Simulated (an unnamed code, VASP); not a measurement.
## In2GaN: VASP beside the unnamed code

Contents of INCAR:

```
ALGO = Normal
EDIFF = 1E-7
EDIFFG = -0.04
ENCUT = 600
GGA = PE
GGA_COMPAT = F
IBRION = 2
ISIF = 3
ISMEAR = 0
ISPIN = 2
LASPH = T
LCHARG = F
LORBIT = 11
LREAL = F
LWAVE = F
MAGMOM = 0 0 0 1
NELM = 200
NELMIN = 4
NSW = 90
PREC = Accurate
SIGMA = 0.1
```

File KPOINTS:

```
k-points
0
Gamma
  6 6 4
```

The input POSCAR:

```
In2GaN
1.0
    3.1765862400      0.0000000000      0.0000000000
    0.0000000000      3.1765862400      0.0000000000
    0.0000000000      0.0000000000      7.3166485100
In Ga N
2 1 1
Direct
    0.5000000000      0.5000000000      0.2586432100
    0.5000000000      0.5000000000      0.7413567900
    0.0000000000      0.0000000000      0.5000000000
    0.0000000000      0.0000000000      0.0000000000
```

Input for the unnamed code:

```yaml
crystal:
  lattice:
    - [3.17658624, 0.0, 0.0]
    - [0.0, 3.17658624, 0.0]
    - [0.0, 0.0, 7.31664851]
  atoms:
    - { symbol: In, position: [0.5, 0.5, 0.25864321] }
    - { symbol: In, position: [0.5, 0.5, 0.74135679] }
    - { symbol: Ga, position: [0.0, 0.0, 0.5] }
    - { symbol: "N", position: [0.0, 0.0, 0.0], spin: 1.0 }
basis:
  ecutwfc: 420
kpoints:
  mp_grid: { grid: [6, 6, 4] }
hamiltonian:
  xc: pbe
scf:
  occupations: { method: gaussian, width: 0.1 }
  lower_state_search: "off"
output:
  forces: true
  stress: true
  eigenvalues: true
  populations: true
magnetization:
  spin_polarized: true
relax:
  adjacent_minimum: "off"
  f_tol: 0.04
  max_steps: 70
  cell: { stress_tol: 0.4 }
```

Change from the starting cell: species swapped into the Zn2CuNi type (P4/mmm, No. 123).

Alike in both runs: task relaxation of cell and atoms; functional PBE; k mesh 6 × 6 × 4; occupations gaussian, width 0.1 eV; collinear spin.

```csv
,VASP,unnamed code
version,VASP 6.6.1,unnamed code
potentials or method,"VASP PAW PBE potentials, release 64 (In_d, Ga_d, N)","scalar-relativistic, plane waves, PAW"
plane-wave cutoff (eV),600,420
valence electrons in the cell,44,44
```

|  | VASP | unnamed code | unnamed code less VASP |
| --- | --- | --- | --- |
| gap on the k mesh at the Fermi level, each at its own relaxed structure (eV) | none | none | - |
| net moment per atom (μB) | 0.00 | 0.00 | 0.000 |
| relaxed volume (Å³/atom) | 18.09 | 18.07 | -0.022 |
| relaxed length of the cell vector where the two differ most in proportion (Å) | 3.143 | 3.139 | -0.0033 |

A gap of «none» marks a metal or a gap that the smearing closes. The unnamed code's warnings: seeded moment not kept.

Time and hardware:

- unnamed code: 57 s of wall time on 1 thread of an Arm Neoverse V2, started by `dft run input.yaml --threads 1 --pin off --max-ram 2560MiB --backend cpu --events-out ev --progress --plain --runs-dir out`.

Each run was timed once on a shared host, so it is rough. The unnamed code's time covers its whole relaxation, of 7 steps. The unnamed code was a development build. These times show the scale of the cost.
